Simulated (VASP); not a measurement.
# Ta2N (R-3m) in VASP: single point with r2SCAN

Aim: the single point of Ta2N with r2SCAN.

All numbers are computed with VASP 6.6.1; they aren't measurements. Logs are shortened: lines on timing, memory, paths and dates and some standing lists are left out, and cuts for length are marked.

## 1. The cell of the first run

The structure is trigonal, space group R-3m (No. 166). The conventional cell has a = 2.990 Å, b = 2.990 Å, c = 15.488 Å, α = 90.00°, β = 90.00°, γ = 120.00°. Ta (site symmetry 3m) has 3 N at 2.19 Å and 12 Ta at 2.99 to 3.20 Å within 3.3 Å. Within 3.0 Å of N (site symmetry -3m) lie 6 Ta at 2.19 Å and 6 N at 2.99 Å.

## 2. Single point, r2SCAN

POSCAR reads:

```
Ta2N
1.0
    1.4949416010      0.8631049359      5.1625632467
   -1.4949416010      0.8631049359      5.1625632467
    0.0000000000     -1.7262098714      5.1625632468
Ta N
2 1
Direct
    0.2463126325      0.2463126325      0.2463126325
    0.7536873675      0.7536873675      0.7536873675
    0.0000000000      0.0000000000      0.0000000000
```

INCAR.step1 reads:

```
PREC = Accurate
ENCUT = 520
ISMEAR = 0
SIGMA = 0.1
LREAL = F
LASPH = T
NELM = 100
NBANDS = 20
GGA = PE
ALGO = Normal
EDIFF = 1E-4
LWAVE = T
LCHARG = F
```

INCAR.step2 reads:

```
PREC = Accurate
ENCUT = 520
EDIFF = 1E-6
ISMEAR = 0
SIGMA = 0.1
LREAL = F
LASPH = T
NELM = 100
ALGO = Normal
ISIF = 2
LWAVE = F
LCHARG = F
METAGGA = R2SCAN
LMIXTAU = T
NBANDS = 20
ISTART = 1
```

KPOINTS reads:

```
regular mesh
0
Gamma
  18 18 18
```

Potentials or basis: VASP PAW PBE potentials, release 64 (Ta_pv, N).

Command:

```bash
> cat potpaw_PBE.64/Ta_pv/POTCAR potpaw_PBE.64/N/POTCAR > POTCAR
> cp INCAR.step1 INCAR
> mpirun -np 1 vasp_std > vasp.out
> cp INCAR.step2 INCAR
> mpirun -np 1 vasp_std > vasp.out
```

OUTCAR:

```text
PREC = Accurate
   ENCUT = 520
   EDIFF = 1E-6
   ISMEAR = 0
   LREAL = F
   LASPH = T
   NELM = 100
   ISIF = 2
   METAGGA = R2SCAN
   ISTART = 1

 ion  position               nearest neighbor table
   1  0.246  0.246  0.246-   3 2.19   3 2.19   3 2.19   2 3.01   2 3.01   2 3.01   2 3.20   2 3.20
                             2 3.20
   2  0.754  0.754  0.754-   3 2.19   3 2.19   3 2.19   1 3.01   1 3.01   1 3.01   1 3.20   1 3.20
                             1 3.20
   3  0.000  0.000  0.000-   2 2.19   2 2.19   1 2.19   1 2.19   2 2.19   1 2.19

  LATTYP: Found a trigonal (rhomboedric) cell.
 ALAT       =     5.4435153896
 COS(alpha) =     0.8491589522

  Lattice vectors:

 A1 = (   1.4949416010,   0.8631049359,   5.1625632467)
 A2 = (  -1.4949416010,   0.8631049359,   5.1625632467)
 A3 = (   0.0000000000,  -1.7262098714,   5.1625632468)

Analysis of symmetry for initial positions (statically):
=====================================================================
 Subroutine PRICEL returns:
 Original cell was already a primitive cell.

 Routine SETGRP: Setting up the symmetry group for a
 trigonal (rhombohedral) supercell.

 Subroutine GETGRP returns: Found 12 space group operations
 (whereof 12 operations were pure point group operations)
 out of a pool of 12 trial point group operations.

The static configuration has the point symmetry D_3d.

Analysis of symmetry for dynamics (positions and initial velocities):
=====================================================================
 Subroutine PRICEL returns:
 Original cell was already a primitive cell.

 Routine SETGRP: Setting up the symmetry group for a
 trigonal (rhombohedral) supercell.

 Subroutine GETGRP returns: Found 12 space group operations
 (whereof 12 operations were pure point group operations)
 out of a pool of 12 trial point group operations.

The dynamic configuration has the point symmetry D_3d.

 Subroutine INISYM returns: Found 12 space group operations
 (whereof 12 operations are pure point group operations),
 and found     1 'primitive' translations

----------------------------------------------------------------------------------------

                                     Primitive cell

  volume of cell :      39.9673

  direct lattice vectors                    reciprocal lattice vectors
     1.494941601  0.863104936  5.162563247     0.334461226  0.193101279  0.064567409
    -1.494941601  0.863104936  5.162563247    -0.334461226  0.193101279  0.064567409
     0.000000000 -1.726209871  5.162563247     0.000000000 -0.386202557  0.064567409

  length of vectors
     5.443515390  5.443515390  5.443515390     0.391562722  0.391562722  0.391562722

  position of ions in fractional coordinates (direct lattice)
     0.246312633  0.246312633  0.246312633
     0.753687367  0.753687367  0.753687367
     0.000000000  0.000000000  0.000000000

  ion indices of the primitive-cell ions
   primitive index   ion index
                 1           1
                 2           2
                 3           3

----------------------------------------------------------------------------------------

 KPOINTS: regular mesh

Automatic generation of k-mesh.
 Grid dimensions read from file:
 generate k-points for:   18   18   18

 Generating k-lattice:

  Cartesian coordinates                     Fractional coordinates (reciprocal lattice)
     0.018581179  0.010727849  0.003587078     0.055555556  0.000000000  0.000000000
    -0.018581179  0.010727849  0.003587078     0.000000000  0.055555556  0.000000000
     0.000000000 -0.021455698  0.003587078    -0.000000000 -0.000000000  0.055555556

  Length of vectors
     0.021753485  0.021753485  0.021753485

  Shift w.r.t. Gamma in fractional coordinates (k-lattice)
     0.000000000  0.000000000  0.000000000

 Subroutine IBZKPT returns following result:
 ===========================================

 Found    580 irreducible k-points:

 Following reciprocal coordinates:
            Coordinates               Weight
  0.000000  0.000000  0.000000      1.000000
  0.055556  0.000000  0.000000      6.000000
  0.111111  0.000000  0.000000      6.000000
  0.166667 -0.000000  0.000000      6.000000
  0.222222  0.000000  0.000000      6.000000
  0.277778  0.000000  0.000000      6.000000
[... 16 lines left out ...]
 -0.277778  0.055556 -0.000000     12.000000
 -0.222222  0.055556 -0.000000     12.000000
 [... further k-points ...]
   k-points           NKPTS =    580   k-points in BZ     NKDIM =    580   number of bands    NBANDS=     20
   number of dos      NEDOS =    301   number of ions     NIONS =      3
   total plane-waves  NPLWV =  64000
   dimension x,y,z NGX =    40 NGY =   40 NGZ =   40
   dimension x,y,z NGXF=    80 NGYF=   80 NGZF=   80
   ions per type =               2   1
   NGX,Y,Z   is equivalent  to a cutoff of  12.22, 12.22, 12.22 a.u.
   NGXF,Y,Z  is equivalent  to a cutoff of  24.43, 24.43, 24.43 a.u.
 SYSTEM =  unknown system
   PREC   = accura    normal or accurate (medium, high low for compatibility)
   ISTART =      1    job   : 0-new  1-cont  2-samecut
   ICHARG =      0    charge: 1-file 2-atom 10-const
   ISPIN  =      1    spin polarized calculation?
   LNONCOLLINEAR =      F non collinear calculations
   LSORBIT =      F    spin-orbit coupling
   LASPH  =      T    aspherical Exc in radial PAW
   ENCUT  =  520.0 eV  38.22 Ry    6.18 a.u.  10.12 10.12 10.12*2*pi/ulx,y,z
   NELM   =    100;   NELMIN=  2; NELMDL=  0     # of ELM steps
   EDIFF  = 0.1E-05   stopping-criterion for ELM
   LREAL  =      F    real-space projection
   EDIFFG = 0.1E-04   stopping-criterion for IOM
   NSW    =      0    number of steps for IOM
   IBRION =     -1    ionic relax: 0-MD 1-quasi-New 2-CG
   NFREE  =      0    steps in history (QN), initial steepest desc. (CG)
   ISIF   =      2    stress and relaxation
   ISYM   =      2    0-nonsym 1-usesym 2-fastsym
   POTIM  = 0.5000    time-step for ionic-motion
   TEBEG  =    0.0;   TEEND  =   0.0 temperature during run
   PSTRESS=    0.0 pullay stress
   NELECT =      27.0000    total number of electrons
   NUPDOWN=      -1.0000    fix difference up-down
   EMIN   =  10.00;   EMAX   =-10.00  energy-range for DOS
   EFERMI =   0.00;   METHOD = LEGACY
   ISMEAR =     0;   SIGMA  =   0.10  broadening in eV -4-tet -1-fermi 0-gaus
   EFERMI_NEDOS =   21; number of points for ismear=-14 and -15
   IALGO  =     38    algorithm
   IMIX   =      4    mixing-type and parameters
     AMIX     =   0.40;   BMIX     =  1.00
     AMIX_MAG =   1.60;   BMIX_MAG =  1.00
  volume/ion in A,a.u.               =      13.32        89.90
  Fermi-wavevector in a.u.,A,eV,Ry     =   1.436464  2.714522 28.074634  2.063427
  Thomas-Fermi vector in A             =   2.555649
   LORBIT       =      0    0 simple, 1 ext, 2 COOP (PROOUT), +10 PAW based schemes
   METAGGA = R2SCAN    functional components
   LHFCALC =     F    Hartree Fock is set to
   AEXX    =    0.0000 exact exchange contribution
   IVDW    =     0    specifies the selected vdW correction
   LEPSILON=     F    determine dielectric tensor
   LRPA    =     F    only Hartree local field effects (RPA)
 non-spin polarized calculation
 Gauss-broadening in eV      SIGMA  =   0.10
  energy-cutoff  :      520.00
  volume of cell :       39.97
 maximum number of plane-waves:      1108
   NGX = 21   NGY = 21   NGZ = 21

 number of electron      27.0000002 magnetization

 Free energy of the ion-electron system (eV)
  ---------------------------------------------------
  ext. energy  EPLUGINS =         0.00000000
  ---------------------------------------------------
  free energy    TOTEN  =      -108.83383101 eV

  energy without entropy =     -108.82587135  energy(sigma->0) =     -108.82985118

 E-fermi :   7.1118     XC(G=0): -14.0497

 val. band max:        7.1115474216   @ k =   0.0556   0.0000   0.0000
 cond. band min:       7.1132411749   @ k =   0.0556   0.0556   0.0000
 fundamental gap:      0.0016937533
 Fermi energy:         7.1117535038

 k-point     1 :       0.0000    0.0000    0.0000
  band No.  band energies     occupation
      1     -29.3206      2.00000
      2     -28.4740      2.00000
      3     -28.4740      2.00000
      4     -28.4443      2.00000
      5     -28.3909      2.00000
      6     -28.3909      2.00000
[... 12 lines left out ...]
     19       9.6377      0.00000
     20      13.0384      0.00000

 k-point     2 :       0.0556    0.0000    0.0000
  band No.  band energies     occupation
      1     -29.3093      2.00000
      2     -28.5041      2.00000
      3     -28.4795      2.00000
      4     -28.4423      2.00000
      5     -28.4201      2.00000
      6     -28.3974      2.00000
[... 12 lines left out ...]
     19      10.0210      0.00000
     20      12.4175      0.00000

 k-point     3 :       0.1111    0.0000    0.0000
  band No.  band energies     occupation
      1     -29.2762      2.00000
      2     -28.5808      2.00000
      3     -28.5037      2.00000
      4     -28.4952      2.00000
      5     -28.4465      2.00000
      6     -28.4162      2.00000
[... 12 lines left out ...]
     19      10.5078      0.00000
     20      12.0951      0.00000

 k-point     4 :       0.1667   -0.0000    0.0000
  band No.  band energies     occupation
      1     -29.2236      2.00000
      2     -28.6935      2.00000
      3     -28.6292      2.00000
      4     -28.5191      2.00000
      5     -28.4584      2.00000
      6     -28.4451      2.00000
[... 429 lines left out ...]
 k-point    23 :      -0.2778    0.0556   -0.0000
  band No.  band energies     occupation
      1     -29.0363      2.00000
      2     -29.0302      2.00000
      3     -29.0162      2.00000
      4     -28.6105      2.00000
      5     -28.5589      2.00000
      6     -28.4996      2.00000
[... 12 lines left out ...]
     19      11.8189      0.00000
     20      12.9217      0.00000

 k-point    24 :      -0.2222    0.0556   -0.0000
  band No.  band energies     occupation
      1     -29.1170      2.00000
      2     -28.8985      2.00000
      3     -28.8703      2.00000
      4     -28.5790      2.00000
      5     -28.5186      2.00000
      6     -28.4693      2.00000
[... 12 lines left out ...]
     19      11.6089      0.00000
     20      12.4000      0.00000

 [... further k-points ...]

------------------------ aborting loop because EDIFF is reached ----------------------------------------

  FORCE on cell =-STRESS in cart. coord.  units (eV):
  Direction    XX          YY          ZZ          XY          YZ          ZX
  --------------------------------------------------------------------------------------
  -------------------------------------------------------------------------------------
  Total        0.2611465      0.2611465      0.2699319      0.0000000     -0.0000000      0.0000000
  in kB       10.4686421     10.4686421     10.8208237      0.0000000     -0.0000000      0.0000000
  external PRESSURE =      10.5860360 kB  Pullay stress =       0.0000000 kB

 VOLUME and BASIS-vectors are now :
 -----------------------------------------------------------------------------
  energy-cutoff  :      520.00
  volume of cell :       39.97
      direct lattice vectors                 reciprocal lattice vectors
     1.494941601  0.863104936  5.162563247     0.334461226  0.193101279  0.064567409
    -1.494941601  0.863104936  5.162563247    -0.334461226  0.193101279  0.064567409
     0.000000000 -1.726209871  5.162563247     0.000000000 -0.386202557  0.064567409

 POSITION                                       TOTAL-FORCE (eV/Angst)
 -----------------------------------------------------------------------------------
      0.00000      0.00000      3.81481         0.000000     -0.000000     -0.062732
      0.00000      0.00000     11.67288         0.000000      0.000000      0.062732
      0.00000      0.00000      0.00000         0.000000     -0.000000     -0.000000
 -----------------------------------------------------------------------------------
    total drift:                               -0.000000     -0.000000      0.000000

  FREE ENERGIE OF THE ION-ELECTRON SYSTEM (eV)
  ---------------------------------------------------
  free  energy   TOTEN  =      -108.8338310079 eV

  energy  without entropy=     -108.8258713536  energy(sigma->0) =     -108.82985118
```

It took 24 min on 1 thread of Intel Xeon 6975P-C (Granite Rapids), shared host; peak memory 0.6 GiB.

Results:

```yaml
Free_energy: -108.8338 eV
Pressure: 1.1 GPa
Largest_force: 0.063 eV/Å
Band_gap_on_the_k_mesh: zero (an odd number of electrons rules out a gap without spin polarisation)
```

Forces in eV/Å, atoms in the order of the input:
```
Ta   0.000  0.000 -0.063
Ta   0.000  0.000  0.063
N    0.000  0.000  0.000
```

Caveat: the PAW data sets were made with another functional, which shifts forces and pressure a little; spin-orbit coupling is left out, which moves the levels of the heavy elements.
